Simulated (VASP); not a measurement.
Here is a VASP 6.6.1 calculation.

File INCAR:

```
SYSTEM = NbCrCl
PREC = Accurate
ENCUT = 600
EDIFF = 1E-6
ISMEAR = 0
SIGMA = 0.1
LREAL = .False.
LASPH = .True.
NELM = 100
ALGO = Normal
ISIF = 3
LWAVE = .False.
LCHARG = .False.
GGA = PE
IBRION = 2
NSW = 90
EDIFFG = -0.04
```

The input KPOINTS:

```
Automatic mesh
0
Gamma
  6 6 2
  0 0 0
```

File POSCAR:

```
NbCrCl
1.0
    3.2472894266      0.0000000000      0.0000000000
    0.0000000000      3.2472894266      0.0000000000
    0.0000000000      0.0000000000     10.9087065482
Nb Cr Cl
2 2 2
Direct
    0.5000000000      0.0000000000      0.1968825869
    0.0000000000      0.5000000000      0.8031174131
    0.5000000000      0.5000000000      0.0000000000
    0.0000000000      0.0000000000      0.0000000000
    0.0000000000      0.5000000000      0.3239284090
    0.5000000000      0.0000000000      0.6760715910
```

Potentials or basis: VASP PAW PBE potentials, release 64 (Nb_sv, Cr_pv, Cl).

Launch:

```bash
$ cat potpaw_PBE.64/Nb_sv/POTCAR potpaw_PBE.64/Cr_pv/POTCAR potpaw_PBE.64/Cl/POTCAR > POTCAR
$ mpirun -np 1 vasp_std > vasp.out
```

(1) Predict the band gap on the k mesh.

(2) Predict the relaxed cell.

(3) Estimate the space group after relaxing (to 0.1 Å).

Answers

(1) zero (bands 32 and 33 overlap by 0.52 eV).

(2) a = 3.240 Å, b = 3.240 Å, c = 10.951 Å, α = 90.00°, β = 90.00°, γ = 90.00°.

(3) P4/nmm (No. 129).

Caveat: the run has no spin polarisation.

Timing: the PBE cell relaxation behind this (6 atoms in its input) needed 13 min of wall time on one MPI rank of Intel Xeon 8259CL. The host was shared, so the time is rough.
